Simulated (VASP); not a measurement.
The system is Mg2CdO3.

```
Mg Cd O
1.0
     2.27867   -4.89901    0.00000
     2.27867    4.89901    0.00000
     0.00000    0.00000    3.57628
Mg Cd O
2 1 3
Cartesian
  2.2787 1.5628 1.7881
  2.2787 -1.5628 1.7881
  0.0000 0.0000 0.0000
  2.2787 0.0000 0.0000
  2.2787 3.4969 1.7881
  2.2787 -3.4969 1.7881
```

The cell was generated, and may not be a known phase.

* Program: VASP 6.6.1
* Task: relaxation of cell and atoms
* Functional: PBE
* Potentials or basis: VASP PAW PBE potentials, release 64 (Mg, Cd, O)
* Cutoff: 600 eV
* k mesh: 3 × 3 × 3
* Occupations: gaussian, width 0.15 eV
* Spin: no spin polarisation

At the start: pressure -3.1 GPa; volume 13.31 Å³/atom.

Problem. Where does the relaxation end?

Solution. Over 6 steps the energy falls by 87.1 meV/atom and the volume is 12.59 Å³/atom (-5.4 %); space group Cmmm (No. 65, to 0.1 Å) before and after.

Step by step:
```tsv
step	energy change (eV)	largest force (eV/Å)	pressure (GPa)	volume (Å³)
1	0.0000	1.5666	-3.12	79.85
2	-0.4044	0.6635	-0.67	76.87
3	-0.4773	0.1445	1.50	75.11
4	-0.5077	0.1885	-1.10	76.28
5	-0.5082	0.2144	-1.46	76.45
6	-0.5229	0.0287	-0.38	75.51
```

Final structure:
```
Mg Cd O
1.0
     2.20996   -5.02153    0.00000
     2.20996    5.02153    0.00000
     0.00000    0.00000    3.40231
Mg Cd O
2 1 3
Direct
  0.35271 0.64729 0.50000
  0.64729 0.35271 0.50000
  0.00000 0.00000 0.00000
  0.50000 0.50000 0.00000
  0.15757 0.84243 0.50000
  0.84243 0.15757 0.50000
```

Caveat: the k points lie up to 0.62 Å⁻¹ apart in the final cell.

Time and hardware: the PBE cell relaxation behind this (6 atoms in its input) needed 2.7 min of wall time on one MPI rank of Intel Xeon 8481C. Command: `mpirun -np 1 vasp_std > vasp.out`. The host was shared with other jobs.
